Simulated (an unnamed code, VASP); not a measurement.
**SiB3 in VASP and in the unnamed code**

File INCAR:

```
SYSTEM = SiB3
ALGO = Normal
EDIFF = 1E-7
EDIFFG = -0.04
ENCUT = 500
GGA = PE
GGA_COMPAT = .FALSE.
IBRION = 2
ISIF = 3
ISMEAR = 0
LASPH = .TRUE.
LCHARG = .FALSE.
LREAL = .FALSE.
LWAVE = .FALSE.
NELM = 120
NELMIN = 4
NSW = 90
PREC = Accurate
SIGMA = 0.1
```

Contents of KPOINTS:

```
k-points
0
G
  6 6 4
  0 0 0
```

File POSCAR:

```
SiB3
1.0
    3.0637359400      0.0000000000      0.0000000000
   -1.5318679700      2.6532731500      0.0000000000
    0.0000000000      0.0000000000      4.3154738800
Si B
1 3
Direct
    0.0000000000      0.0000000000      0.0000000000
    0.5000000000      0.0000000000      0.5000000000
    0.0000000000      0.5000000000      0.5000000000
    0.5000000000      0.5000000000      0.5000000000
```

Input for the unnamed code:

```yaml
crystal:
  lattice:
    - [3.06373594, 0.0, 0.0]
    - [-1.53186797, 2.65327315, 0.0]
    - [0.0, 0.0, 4.31547388]
  atoms:
    - { symbol: Si, position: [0.0, 0.0, 0.0] }
    - { symbol: B, position: [0.5, 0.0, 0.5] }
    - { symbol: B, position: [0.0, 0.5, 0.5] }
    - { symbol: B, position: [0.5, 0.5, 0.5] }
basis:
  ecutwfc: 420
kpoints:
  mp_grid: { grid: [6, 6, 4] }
hamiltonian:
  xc: pbe
scf:
  occupations: { method: gaussian, width: 0.1 }
  lower_state_search: "off"
output:
  forces: true
  stress: true
  eigenvalues: true
relax:
  adjacent_minimum: "off"
  f_tol: 0.04
  max_steps: 70
  cell: { stress_tol: 0.4 }
```

Alike in both runs: task relaxation of cell and atoms; functional PBE; k mesh 6 × 6 × 4; occupations gaussian, width 0.1 eV; no spin polarisation.

|  | VASP | unnamed code |
| --- | --- | --- |
| version | VASP 6.6.1 | unnamed code |
| potentials or method | VASP PAW PBE potentials, release 64 (Si, B) | scalar-relativistic, plane waves, PAW |
| plane-wave cutoff (eV) | 500 | 420 |
| valence electrons in the cell | 13 | 13 |

|  | VASP | unnamed code | unnamed code less VASP |
| --- | --- | --- | --- |
| gap on the k mesh at the Fermi level, each at its own relaxed structure (eV) | none | none | - |
| relaxed volume (Å³/atom) | 8.62 | 8.63 | +0.006 |
| relaxed length of the cell vector where the two differ most in proportion (Å) | 3.389 | 3.390 | +0.0010 |

A gap of «none» marks a metal or a gap that the smearing closes.

The k mesh is coarse, so the values compare programs but aren't converged.

How long it took:

- unnamed code: 7.8 s of wall time on 1 thread of an Arm Neoverse V2, started by `dft run input.yaml --threads 1 --pin off --max-ram 2560MiB --backend cpu --events-out ev --progress --plain --runs-dir out`.

Each run was timed once on a shared host, so it is rough. The unnamed code's time covers its whole relaxation, of 12 steps. The unnamed code was a development build. These times show the scale of the cost.
